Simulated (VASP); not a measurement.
Write the native input for VASP 6.6.1 that does the following.

- Task: single point
- Functional: PBE
- Potentials or basis: VASP PAW PBE potentials, release 64 (Ga_d, N)
- Cutoff: 520 eV
- k mesh: 6 × 6 × 6
- Occupations: gaussian, width 0.01 eV
- Spin: no spin polarisation
- Dipole correction: no
- Further INCAR settings: ALGO = Normal; EDIFF = 1e-06; NBANDS = 16

The structure of GaN lies in POSCAR:

```
GaN
1.0
    0.0000000000      2.2489525411      2.3164211173
    2.2489525411      0.0000000000      2.3164211173
    2.2489525411      2.2489525411      0.0000000000
Ga N
1 1
Direct
    0.0000000000      0.0000000000      0.0000000000
    0.2500000000      0.2500000000      0.2500000000
```

This cell differs from its parent crystal: uniaxial z strain +3.0%.

These files were run (other wordings do the same):

INCAR

```
SYSTEM = GaN
PREC = Accurate
ENCUT = 520
EDIFF = 1E-6
ISMEAR = 0
SIGMA = 0.01
LREAL = .False.
LASPH = .True.
NELM = 100
ALGO = Normal
ISIF = 2
LWAVE = .False.
LCHARG = .True.
GGA = PE
LELF = .True.
LVHAR = .True.
NBANDS = 16
```

KPOINTS

```
regular mesh
0
Gamma
  6 6 6
  0 0 0
```

Potentials or basis: VASP PAW PBE potentials, release 64 (Ga_d, N).

Command:

```console
$ cat potpaw_PBE.64/Ga_d/POTCAR potpaw_PBE.64/N/POTCAR > POTCAR
$ mpirun -np 1 vasp_std > vasp.out
```

Results of the run:

| Quantity | Value |
| --- | --- |
| Pressure | 0.7 GPa |
| Band gap on the k mesh | 1.52 eV |

Caveat: the cell differs from its parent crystal (uniaxial z strain +3.0%); the structure was generated, so it needn't be the stable form of GaN.

Run time: 18 s on 1 thread of Intel Xeon 8259CL, with other jobs on the host, peak memory 0.14 GiB.
